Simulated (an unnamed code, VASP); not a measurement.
## Two plane-wave programs on KInSn4

```xyz
6
Lattice="0.0000 4.5245 4.5245 4.5245 0.0000 4.5245 4.5245 4.5245 0.0000" Properties=species:S:1:pos:R:3 pbc="T T T"
K     0.0000    0.0000    0.0000
In    6.7867    6.7867    6.7867
Sn    5.6658    3.3831    5.6658
Sn    5.6658    5.6658    3.3831
Sn    3.3831    3.3831    3.3831
Sn    3.3831    5.6658    5.6658
```

Alike in both runs: functional PBE; k mesh 4 × 4 × 4; occupations gaussian, width 0.1 eV; no spin polarisation.

The unnamed code relaxed the structure, and its values are those at the end. VASP's run is a single point on that final structure, the one shown.

|  | VASP | unnamed code |
| --- | --- | --- |
| version | VASP 6.6.1 | unnamed code |
| potentials or method | VASP PAW PBE potentials, release 64 (K_sv, In_d, Sn_d) | scalar-relativistic, plane waves, PAW |
| plane-wave cutoff (eV) | 520 | 420 |
| valence electrons in the cell | 78 | 78 |

```tsv
	VASP	unnamed code	unnamed code less VASP
gap on the k mesh at the Fermi level (eV)	none	none	-
pressure (GPa)	0.3	0.4	+0.03
rms of the force components (eV/Å)	0.005	0.006	+0.0010
```

A gap of «none» marks a metal or a gap that the smearing closes. With one functional, cell and mesh, what is left measures potentials, basis and numerics.

How long it took:

|  | unnamed code | VASP |
| --- | --- | --- |
| wall time | 29 s | not given |
| run on | 1 thread | 4 cores (one MPI rank each) |
| processor | Arm Neoverse V1 | AMD EPYC 7R43 (Zen 3) |
| launch command | `dft run input.yaml --threads 1 --pin off --max-ram 2560MiB --backend cpu --events-out ev --progress --plain --runs-dir out` | `mpirun -np 4 vasp_std > vasp.out` |

Each time is that of a single run on a host shared with other jobs, which can slow it. The unnamed code's time covers its whole relaxation, of 4 steps. The unnamed code was a development build. These times show the scale of the cost.
